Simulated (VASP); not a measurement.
Sn: single point with PBEsol

The system is Sn.

```xyz
1
Lattice="-1.8687 1.8687 1.8687 1.8687 -1.8687 1.8687 1.8687 1.8687 -1.8687" Properties=species:S:1:pos:R:3 pbc="T T T"
Sn    0.0000    0.0000    0.0000
```

This isn't the form of Sn at room conditions, which is tetragonal (white tin).

```json
{
  "Program": "VASP 6.6.1",
  "Task": "single point",
  "Functional": "PBEsol",
  "Potentials or basis": "VASP PAW PBE potentials, release 64 (Sn_d)",
  "Cutoff": "500 eV",
  "k mesh": "17 × 17 × 17",
  "Occupations": "fermi-dirac, width 0.1 eV",
  "Spin": "no spin polarisation",
  "Dipole correction": "no",
  "Further INCAR settings": "ALGO = Normal; EDIFF = 1e-06; NBANDS = 13"
}
```

- Pressure: -0.1 GPa
- Band gap on the k mesh: zero (bands 7 and 8 overlap by 10.90 eV)

Levels at points of the mesh, in eV from the Fermi level:
| k point | band 4 | band 5 | band 6 | band 7 | band 8 | band 9 | band 10 | band 11 |
| --- | --- | --- | --- | --- | --- | --- | --- | --- |
| (0.00, 0.00, 0.00) | -21.32 | -21.32 | -11.40 | 8.33 | 8.33 | 8.33 | 12.21 | 12.21 |

Run time: 25 s on 1 thread of Intel Xeon 8481C, with other jobs on the host, peak memory 0.17 GiB.

Caveat: the PAW data sets were made with another functional, which shifts forces and pressure a little; spin-orbit coupling is left out, which moves the levels of the heavy elements.
